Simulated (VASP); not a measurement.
# AlGaN2 (P-4m2) in VASP: notebook, part 2 of 3

VASP 6.6.1. The steps go on from the part before.

## 4. Single point, r2SCAN (strain -0.050 along x and y, +0.000 along z)

The input, POSCAR:

```
AlGaN2
1.0
    2.9816000990      0.0000000000      0.0000000000
    0.0000000000      2.9816000990      0.0000000000
    0.0000000000      0.0000000000      4.4223567276
Al Ga N
1 1 2
Direct
    0.5000000000      0.5000000000      0.5000000000
    0.0000000000      0.0000000000      0.0000000000
    0.5000000000      0.0000000000      0.7390831705
    0.0000000000      0.5000000000      0.2609168295
```

The input, INCAR.step1:

```
SYSTEM = AlGaN2
PREC = Accurate
ENCUT = 520
ISMEAR = 0
SIGMA = 0.05
LREAL = .FALSE.
LASPH = .TRUE.
NELM = 60
NBANDS = 21
GGA = PE
ALGO = Normal
EDIFF = 1E-4
LWAVE = .TRUE.
LCHARG = .FALSE.
```

The input, INCAR.step2:

```
SYSTEM = AlGaN2
PREC = Accurate
ENCUT = 520
EDIFF = 1E-6
ISMEAR = 0
SIGMA = 0.05
LREAL = .FALSE.
LASPH = .TRUE.
NELM = 60
ALGO = Normal
ISIF = 2
LWAVE = .FALSE.
LCHARG = .FALSE.
METAGGA = R2SCAN
LMIXTAU = .TRUE.
NBANDS = 21
ISTART = 1
```

The input, KPOINTS:

```
Automatic mesh
0
G
  8 8 6
  0 0 0
```

Potentials or basis: VASP PAW PBE potentials, release 64 (Al, Ga_d, N).

On the command line:

```console
$ cat potpaw_PBE.64/Al/POTCAR potpaw_PBE.64/Ga_d/POTCAR potpaw_PBE.64/N/POTCAR > POTCAR
$ cp INCAR.step1 INCAR
$ mpirun -np 1 vasp_std > vasp.out
$ cp INCAR.step2 INCAR
$ mpirun -np 1 vasp_std > vasp.out
```

OUTCAR:

```text
SYSTEM = AlGaN2
   PREC = Accurate
   ENCUT = 520
   EDIFF = 1E-6
   ISMEAR = 0
   LREAL = .FALSE.
   LASPH = .TRUE.
   NELM = 60
   ISIF = 2
   METAGGA = R2SCAN
   ISTART = 1

 ion  position               nearest neighbor table
   1  0.500  0.500  0.500-   3 1.83   4 1.83   3 1.83   4 1.83   2 3.06   2 3.06   2 3.06   2 3.06
                             2 3.06   2 3.06   2 3.06   2 3.06
   2  0.000  0.000  0.000-   3 1.89   4 1.89   4 1.89   3 1.89   1 3.06   1 3.06   1 3.06   1 3.06
                             1 3.06   1 3.06   1 3.06   1 3.06
   3  0.500  0.000  0.739-   1 1.83   1 1.83   2 1.89   2 1.89
   4  0.000  0.500  0.261-   1 1.83   1 1.83   2 1.89   2 1.89

  LATTYP: Found a simple tetragonal cell.
 ALAT       =     2.9816000990
 C/A-ratio  =     1.4832159179

  Lattice vectors:

 A1 = (   2.9816000990,   0.0000000000,   0.0000000000)
 A2 = (   0.0000000000,   2.9816000990,   0.0000000000)
 A3 = (   0.0000000000,   0.0000000000,   4.4223567276)

Analysis of symmetry for initial positions (statically):
=====================================================================
 Subroutine PRICEL returns:
 Original cell was already a primitive cell.

 Routine SETGRP: Setting up the symmetry group for a
 simple tetragonal supercell.

 Subroutine GETGRP returns: Found  8 space group operations
 (whereof  8 operations were pure point group operations)
 out of a pool of 16 trial point group operations.

The static configuration has the point symmetry D_2d.

Analysis of symmetry for dynamics (positions and initial velocities):
=====================================================================
 Subroutine PRICEL returns:
 Original cell was already a primitive cell.

 Routine SETGRP: Setting up the symmetry group for a
 simple tetragonal supercell.

 Subroutine GETGRP returns: Found  8 space group operations
 (whereof  8 operations were pure point group operations)
 out of a pool of 16 trial point group operations.

The dynamic configuration has the point symmetry D_2d.

 Subroutine INISYM returns: Found  8 space group operations
 (whereof  8 operations are pure point group operations),
 and found     1 'primitive' translations

----------------------------------------------------------------------------------------

                                     Primitive cell

  volume of cell :      39.3145

  direct lattice vectors                    reciprocal lattice vectors
     2.981600099  0.000000000  0.000000000     0.335390383  0.000000000  0.000000000
     0.000000000  2.981600099  0.000000000     0.000000000  0.335390383  0.000000000
     0.000000000  0.000000000  4.422356728     0.000000000  0.000000000  0.226123776

  length of vectors
     2.981600099  2.981600099  4.422356728     0.335390383  0.335390383  0.226123776

  position of ions in fractional coordinates (direct lattice)
     0.500000000  0.500000000  0.500000000
     0.000000000  0.000000000  0.000000000
     0.500000000  0.000000000  0.739083171
     0.000000000  0.500000000  0.260916829

  ion indices of the primitive-cell ions
   primitive index   ion index
[... 24 lines left out ...]
     0.000000000  0.000000000  0.000000000

 Subroutine IBZKPT returns following result:
 ===========================================

 Found     60 irreducible k-points:

 Following reciprocal coordinates:
            Coordinates               Weight
  0.000000  0.000000  0.000000      1.000000
  0.125000  0.000000  0.000000      4.000000
  0.250000  0.000000  0.000000      4.000000
  0.375000  0.000000  0.000000      4.000000
  0.500000  0.000000  0.000000      2.000000
  0.125000  0.125000  0.000000      4.000000
[... 16 lines left out ...]
  0.375000  0.125000  0.166667     16.000000
  0.500000  0.125000  0.166667      8.000000
 [... further k-points ...]
   k-points           NKPTS =     60   k-points in BZ     NKDIM =     60   number of bands    NBANDS=     21
   number of dos      NEDOS =    301   number of ions     NIONS =      4
   total plane-waves  NPLWV =  20736
   dimension x,y,z NGX =    24 NGY =   24 NGZ =   36
   dimension x,y,z NGXF=    48 NGYF=   48 NGZF=   72
   ions per type =               1   1   2
   NGX,Y,Z   is equivalent  to a cutoff of  13.38, 13.38, 13.53 a.u.
   NGXF,Y,Z  is equivalent  to a cutoff of  26.76, 26.76, 27.07 a.u.
 SYSTEM =  AlGaN2
   PREC   = accura    normal or accurate (medium, high low for compatibility)
   ISTART =      1    job   : 0-new  1-cont  2-samecut
   ICHARG =      0    charge: 1-file 2-atom 10-const
   ISPIN  =      1    spin polarized calculation?
   LNONCOLLINEAR =      F non collinear calculations
   LSORBIT =      F    spin-orbit coupling
   LASPH  =      T    aspherical Exc in radial PAW
   ENCUT  =  520.0 eV  38.22 Ry    6.18 a.u.   5.54  5.54  8.22*2*pi/ulx,y,z
   NELM   =     60;   NELMIN=  2; NELMDL=  0     # of ELM steps
   EDIFF  = 0.1E-05   stopping-criterion for ELM
   LREAL  =      F    real-space projection
   EDIFFG = 0.1E-04   stopping-criterion for IOM
   NSW    =      0    number of steps for IOM
   IBRION =     -1    ionic relax: 0-MD 1-quasi-New 2-CG
   NFREE  =      0    steps in history (QN), initial steepest desc. (CG)
   ISIF   =      2    stress and relaxation
   ISYM   =      2    0-nonsym 1-usesym 2-fastsym
   POTIM  = 0.5000    time-step for ionic-motion
   TEBEG  =    0.0;   TEEND  =   0.0 temperature during run
   PSTRESS=    0.0 pullay stress
   NELECT =      26.0000    total number of electrons
   NUPDOWN=      -1.0000    fix difference up-down
   EMIN   =  10.00;   EMAX   =-10.00  energy-range for DOS
   EFERMI =   0.00;   METHOD = LEGACY
   ISMEAR =     0;   SIGMA  =   0.05  broadening in eV -4-tet -1-fermi 0-gaus
   EFERMI_NEDOS =   21; number of points for ismear=-14 and -15
   IALGO  =     38    algorithm
   IMIX   =      4    mixing-type and parameters
     AMIX     =   0.40;   BMIX     =  1.00
     AMIX_MAG =   1.60;   BMIX_MAG =  1.00
  volume/ion in A,a.u.               =       9.83        66.33
  Fermi-wavevector in a.u.,A,eV,Ry     =   1.426314  2.695342 27.679300  2.034371
  Thomas-Fermi vector in A             =   2.546604
   LORBIT       =      0    0 simple, 1 ext, 2 COOP (PROOUT), +10 PAW based schemes
   METAGGA = R2SCAN    functional components
   LHFCALC =     F    Hartree Fock is set to
   AEXX    =    0.0000 exact exchange contribution
   IVDW    =     0    specifies the selected vdW correction
   LEPSILON=     F    determine dielectric tensor
   LRPA    =     F    only Hartree local field effects (RPA)
 non-spin polarized calculation
 Gauss-broadening in eV      SIGMA  =   0.05
  energy-cutoff  :      520.00
  volume of cell :       39.31
 maximum number of plane-waves:      1080
 NGX is ok and might be reduce to    24

 number of electron      25.9999989 magnetization

 Free energy of the ion-electron system (eV)
  ---------------------------------------------------
  ext. energy  EPLUGINS =         0.00000000
  ---------------------------------------------------
  free energy    TOTEN  =       -40.71182570 eV

  energy without entropy =      -40.71182570  energy(sigma->0) =      -40.71182570

 E-fermi :   6.9001     XC(G=0): -12.6291

 val. band max:        6.5865450734   @ k =   0.0000   0.0000   0.0000
 cond. band min:      10.2938906340   @ k =   0.5000   0.5000   0.0000
 fundamental gap:      3.7073455605
 Fermi energy:         6.9000967776

 k-point     1 :       0.0000    0.0000    0.0000
  band No.  band energies     occupation
      1     -10.5908      2.00000
      2      -8.6229      2.00000
      3      -6.8161      2.00000
      4      -6.8161      2.00000
      5      -6.7492      2.00000
      6      -6.5276      2.00000
[... 565 lines left out ...]
     20      20.4364      0.00000
     21      20.7918      0.00000

 [... further k-points ...]

------------------------ aborting loop because EDIFF is reached ----------------------------------------

  FORCE on cell =-STRESS in cart. coord.  units (eV):
  Direction    XX          YY          ZZ          XY          YZ          ZX
  --------------------------------------------------------------------------------------
  -------------------------------------------------------------------------------------
  Total        7.0622769      7.0622769      5.1655792      0.0000000      0.0000000      0.0000000
  in kB      287.8079366    287.8079366    210.5120936      0.0000000      0.0000000      0.0000000
  external PRESSURE =     262.0426556 kB  Pullay stress =       0.0000000 kB

 VOLUME and BASIS-vectors are now :
 -----------------------------------------------------------------------------
  energy-cutoff  :      520.00
  volume of cell :       39.31
      direct lattice vectors                 reciprocal lattice vectors
     2.981600099  0.000000000  0.000000000     0.335390383  0.000000000  0.000000000
     0.000000000  2.981600099  0.000000000     0.000000000  0.335390383  0.000000000
     0.000000000  0.000000000  4.422356728     0.000000000  0.000000000  0.226123776

 POSITION                                       TOTAL-FORCE (eV/Angst)
 -----------------------------------------------------------------------------------
      1.49080      1.49080      2.21118        -0.000000     -0.000000      0.000000
      0.00000      0.00000      0.00000         0.000000      0.000000      0.000000
      1.49080      0.00000      3.26849        -0.000000      0.000000     -0.039015
      0.00000      1.49080      1.15387        -0.000000      0.000000      0.039015
 -----------------------------------------------------------------------------------
    total drift:                                0.000000      0.000000     -0.000000

  FREE ENERGIE OF THE ION-ELECTRON SYSTEM (eV)
  ---------------------------------------------------
  free  energy   TOTEN  =       -40.7118257025 eV

  energy  without entropy=      -40.7118257025  energy(sigma->0) =      -40.71182570
```

Run time: 83 s. Hardware: 1 thread of Intel Xeon 8481C, shared host; peak memory 0.2 GiB.

What came out:

- Free energy: -40.7118 eV
- Pressure: 26.2 GPa
- Largest force: 0.039 eV/Å
- Band gap on the k mesh: 3.71 eV (least direct gap 4.09 eV)

Forces in eV/Å, atoms in the order of the input:
```
Al   0.000  0.000  0.000
Ga   0.000  0.000  0.000
N    0.000  0.000 -0.039
N    0.000  0.000  0.039
```

Caveat: the cell differs from its parent crystal (strain -0.050 along x and y, +0.000 along z); the stress differs along the axes, from 21 to 29 GPa; the PAW data sets were made with another functional, which shifts forces and pressure a little. A k mesh can miss the band edges.

[end of part 2 of 3]
